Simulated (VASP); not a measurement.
A run of VASP 6.6.1 is set up as follows.

The input INCAR:

```
SYSTEM = K2BrF
ALGO     = Normal         ! electronic algorithm
EDIFF    = 1E-6           ! SCF threshold, eV
ENCUT    = 600            ! plane-wave cutoff, eV
GGA_COMPAT= .FALSE.      
ISIF     = 2              ! what is computed and relaxed
ISMEAR   = 0              ! smearing method
LASPH    = .TRUE.         ! aspherical terms in the spheres
LCHARG   = .FALSE.        ! write CHGCAR
LREAL    = .FALSE.        ! projectors in reciprocal space
LWAVE    = .FALSE.        ! write WAVECAR
NBANDS   = 24             ! bands
NELM     = 120            ! most SCF steps
PREC     = Accurate       ! precision mode
SIGMA    = 0.01           ! smearing width, eV
```

Contents of KPOINTS:

```
k-points
0
G
  4 4 4
  0 0 0
```

POSCAR

```
K2BrF
1.0
    2.0890765196      1.2061288910      6.9682933405
   -2.0890765196      1.2061288910      6.9682933405
    0.0000000000     -2.4122577819      6.9682933405
F Br K
1 1 2
Direct
    1.0000000000      0.0000000000      0.0000000000
    0.5000000000      0.5000000000      0.5000000000
    0.2671398786      0.2671398786      0.2671398786
    0.7328601214      0.7328601214      0.7328601214
```

Potentials or basis: VASP PAW LDA potentials, release 64 (F, Br, K_sv).

Command:

```sh
$ cat potpaw_LDA.64/F/POTCAR potpaw_LDA.64/Br/POTCAR potpaw_LDA.64/K_sv/POTCAR > POTCAR
$ mpirun -np 1 vasp_std > vasp.out
```

Q: Predict the pressure.

A: -2.2 GPa.

Q: Estimate the band gap on the k mesh.

A: 3.70 eV.

Q: Estimate the largest force.

A: 0.061 eV/Å.

Forces on the atoms (eV/Å):
```
F    0.000  0.000  0.000
Br   0.000  0.000  0.000
K    0.000  0.000 -0.061
K    0.000  0.000  0.061
```

Caveat: the k points lie up to 0.44 Å⁻¹ apart. A k mesh can miss the band edges.

The LDA single point behind this (4 atoms in its input) needed 3.3 min on one MPI rank of Intel Xeon 8481C. The host was shared, so the time is rough.
